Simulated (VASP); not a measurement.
Input of a VASP 6.6.1 run:

Contents of INCAR:

```
ALGO = Normal
DIPOL = 0.5 0.5 0.285
EDIFF = 1E-6
ENCUT = 400
GGA = PS
GGA_COMPAT = False
IDIPOL = 3
ISIF = 2
ISMEAR = 0
IVDW = 13
LASPH = True
LCHARG = False
LDIPOL = True
LREAL = False
LWAVE = False
NBANDS = 20
NELM = 120
NELMDL = -8
PREC = Accurate
SIGMA = 0.03
```

The input KPOINTS:

```
k-points
0
Gamma
  12 12 1
```

File POSCAR:

```
WS2
1.0
    3.1307378274      0.0000000000      0.0000000000
   -1.5653689137      2.7112984911      0.0000000000
    0.0000000000      0.0000000000     30.0800000023
S W
2 1
Direct
    0.6666666667      0.3333333333      0.2326980143
    0.6666666667      0.3333333333      0.3371158154
    0.3333333333      0.6666666667      0.2849069149
```

Potentials or basis: VASP PAW PBE potentials, release 64 (S, W_sv).

Run with:

```sh
$ cat potpaw_PBE.64/S/POTCAR potpaw_PBE.64/W_sv/POTCAR > POTCAR
$ mpirun -np 1 vasp_std > vasp.out
```

(1) What does it give for the largest force?

(2) Estimate the dispersion energy per atom.

(3) Estimate the band gap on the k mesh.

Results:

(1) 0.017 eV/Å.

(2) -0.175 eV.

(3) 2.00 eV (least direct gap 2.01 eV).

Caveat: the PAW data sets were made with another functional, which shifts forces and pressure a little; spin-orbit coupling is left out, which moves the levels of the heavy elements.

The PBEsol+D4 single point behind this (3 atoms in its input) took 1.9 min (wall time) on one MPI rank of Intel Xeon 8481C. The host was shared with other jobs.
